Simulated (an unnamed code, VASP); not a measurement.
**One calculation of Re, two programs**

```
Re
1.0
     2.72773    0.00000    0.00000
    -1.36387    2.36229    0.00000
     0.00000    0.00000    4.40983
Re
2
Direct
  0.33333 0.66667 0.25000
  0.66667 0.33333 0.75000
```

Change from the starting cell: volume scaled by 0.95, PAW files.

Alike in both runs: task electric field gradients; functional PBE; k mesh 14 × 14 × 8; occupations fermi-dirac, width 0.08 eV; no spin polarisation.

|  | VASP | unnamed code |
| --- | --- | --- |
| version | VASP 6.6.1 | unnamed code |
| potentials or method | VASP PAW PBE potentials, release 64 (Re) | PAW with the unnamed code's default frozen-core files, scalar-relativistic |
| plane-wave cutoff (eV) | 520 | 420 |
| valence electrons in the cell | 14 | 30 |

```csv
,VASP,unnamed code,unnamed code less VASP
pressure (GPa),20.8,21.0,+0.16
"traceless stress, the component that is largest in VASP (GPa)",-0.05,0.05,+0.104
size of Vzz on the site where it differs most (V/Å²),73.5,65.1,-8.40
```

The functional is the same, so the differences come from potentials, cutoffs and numerics. VASP's potentials hold 14 valence electrons a cell and the unnamed code's 30, so a difference there can come from the potentials and not from the codes.

Spin-orbit coupling is off throughout.

Time and hardware:

|  | VASP | unnamed code |
| --- | --- | --- |
| wall time | not given | 4.2 s |
| run on | 1 core | 1 thread |
| processor | Intel Xeon 6975P-C (Granite Rapids) | Arm Neoverse V1 |
| launch command | `mpirun -np 1 vasp_std > vasp.out` | `dft run input.yaml --threads 1 --pin off --max-ram 2048MiB --backend cpu --events-out ev --progress --plain --runs-dir out` |

Each time is that of a single run on a host shared with other jobs, which can slow it. A run may also have computed things that aren't shown. The unnamed code was a development build.
